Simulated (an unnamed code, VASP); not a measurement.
Two plane-wave programs on Fe

INCAR

```
SYSTEM = Fe
ALGO = Normal
EDIFF = 1E-6
ENCUT = 600
GGA_COMPAT = .False.
ISIF = 2
ISMEAR = -1
ISPIN = 2
LASPH = .True.
LCHARG = .False.
LMAXMIX = 4
LORBIT = 11
LREAL = .False.
LWAVE = .False.
MAGMOM = -3 3
NBANDS = 19
NELM = 200
PREC = Accurate
SIGMA = 0.08
```

The input KPOINTS:

```
k-points
0
Gamma
  13 13 9
  0 0 0
```

The input POSCAR:

```
Fe
1.0
    1.7334186451     -1.7600920125      0.0000000000
    1.7334186451      1.7600920125      0.0000000000
    0.0000000000      0.0000000000      3.7824609996
Fe
2
Direct
    0.5000000000      0.5000000000      0.5000000000
    0.0000000000      0.0000000000      0.0000000000
```

Input for the unnamed code:

```yaml
crystal:
  lattice:
    - [1.7334186451, -1.7600920125, 0.0]
    - [1.7334186451, 1.7600920125, 0.0]
    - [0.0, 0.0, 3.7824609996]
  atoms:
    - { symbol: Fe, position: [0.5, 0.5, 0.5], spin: -3.0 }
    - { symbol: Fe, position: [0.0, 0.0, 0.0], spin: 3.0 }
magnetization:
  spin_polarized: true
kpoints:
  mp_grid: { grid: [13, 13, 9] }
scf:
  occupations: { method: fermi_dirac, width: 0.08 }
hamiltonian:
  xc: lda
  pseudopotentials: { kind: paw }
output:
  forces: true
  stress: true
  eigenvalues: true
  populations: true
```

Change from the starting cell: volume scaled by 1.06, PAW files.

Alike in both runs: task single point; functional LDA; k mesh 13 × 13 × 9; occupations fermi-dirac, width 0.08 eV; collinear spin.

|  | VASP | unnamed code |
| --- | --- | --- |
| version | VASP 6.6.1 | unnamed code |
| potentials or method | VASP PAW LDA potentials, release 64 (Fe) | PAW with the unnamed code's default frozen-core files, scalar-relativistic |
| plane-wave cutoff (eV) | 600 | 420 |
| valence electrons in the cell | 16 | 32 |

VASP gave:

```
pressure (GPa)                                                : -31.1
traceless stress, the component that is largest in VASP (GPa) : -1.85
net moment per atom (μB)                                      : 0.00
size of the moment on the site where the two differ most (μB) : 1.54
```

Task: Which values does the unnamed code return?

Result: Pressure (GPa): -29.7; traceless stress, the component that is largest in VASP (GPa): -1.07; net moment per atom (μB): 0.00; size of the moment on the site where the two differ most (μB): 1.61.

LDA's correlation is that of Perdew and Zunger in VASP and of Perdew and Wang (1992) in the unnamed code. Site moments also hang on the region over which each program counts them. Both programs put the cell under strong tension, so it lies far from rest at this level. VASP's potentials hold 16 valence electrons a cell and the unnamed code's 32, so a difference there can come from the potentials and not from the codes.

Noted on VASP's run: the cell as given lies far from equilibrium.

Time and hardware:

|  | unnamed code | VASP |
| --- | --- | --- |
| wall time | 28 s | not given |
| run on | 1 thread | 1 core |
| processor | Arm Neoverse V1 | virtual AMD Turin |
| launch command | `dft run input.yaml --threads 1 --pin off --max-ram 3072MiB --backend cpu --events-out ev --progress --plain --runs-dir out` | `mpirun -np 1 vasp_std > vasp.out` |

Each run was timed once on a shared host, so it is rough. A run may also have computed things that aren't shown. The unnamed code was a development build. These times show the scale of the cost.
